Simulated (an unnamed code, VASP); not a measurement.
## One calculation of Al3Cu, two programs

Contents of INCAR:

```
SYSTEM = Al3Cu
  ALGO = Normal
  EDIFF = 1E-6
  ENCUT = 600
  GGA = PS
  GGA_COMPAT = .FALSE.
  ISIF = 2
  ISMEAR = -1
  LASPH = .TRUE.
  LCHARG = .FALSE.
  LREAL = .FALSE.
  LWAVE = .FALSE.
  NBANDS = 18
  NELM = 120
  PREC = Accurate
  SIGMA = 0.05
```

Contents of KPOINTS:

```
k-points
0
G
  7 7 7
  0 0 0
```

POSCAR

```
Al3Cu
1.0
    3.9757904877      0.0000000000      0.0000000000
    0.0000000000      3.9757904877      0.0000000000
    0.0000000000      0.0000000000      3.9757904877
Cu Al
1 3
Direct
    0.0000000000      0.0000000000      0.0000000000
    0.5000000000      0.5000000000      0.0000000000
    0.5000000000      0.0000000000      0.5000000000
    0.0000000000      0.5000000000      0.5000000000
```

input.yaml

```yaml
crystal:
  lattice:
    - [3.9757904877, 0.0, 0.0]
    - [0.0, 3.9757904877, 0.0]
    - [0.0, 0.0, 3.9757904877]
  atoms:
    - { symbol: Cu, position: [0.0, 0.0, 0.0] }
    - { symbol: Al, position: [0.5, 0.5, 0.0] }
    - { symbol: Al, position: [0.5, 0.0, 0.5] }
    - { symbol: Al, position: [0.0, 0.5, 0.5] }
kpoints:
  mp_grid: { grid: [7, 7, 7] }
scf:
  occupations: { method: fermi_dirac, width: 0.05 }
hamiltonian:
  xc: pbesol
  pseudopotentials: { kind: all_electron, lapw: { basis_error: 0.001 } }
output:
  forces: true
  stress: true
  eigenvalues: true
```

Change from the starting cell: volume scaled by 1.04.

Alike in both runs: task single point; functional PBEsol; k mesh 7 × 7 × 7; occupations fermi-dirac, width 0.05 eV; no spin polarisation.

|  | VASP | unnamed code |
| --- | --- | --- |
| version | VASP 6.6.1 | unnamed code |
| potentials or method | VASP PAW PBE potentials, release 64 (Cu, Al), cutoff 600 eV | all-electron LAPW, scalar-relativistic |

VASP gave:

| Quantity | Value |
| --- | --- |
| gap on the k mesh at the Fermi level (eV) | none |
| pressure (GPa) | -5.7 |

Q: What did the unnamed code give for the same quantities?

A: gap on the k mesh at the Fermi level (eV): none; pressure (GPa): -5.8.

VASP's potentials were made for PBE, not for PBEsol. A gap of «none» marks a metal or a gap that the smearing closes. The unnamed code ran all-electron here, and VASP with PAW potentials.

Run times:

- unnamed code: 5.3 s of wall time on 2 threads of an Arm Neoverse V2, started by `dft run input.yaml --threads 2 --pin off --max-ram 8192MiB --backend cpu --events-out ev --progress --plain --runs-dir out`.

Each time is that of a single run on a host shared with other jobs, which can slow it. A time includes anything else that the run computed. The unnamed code was a development build.
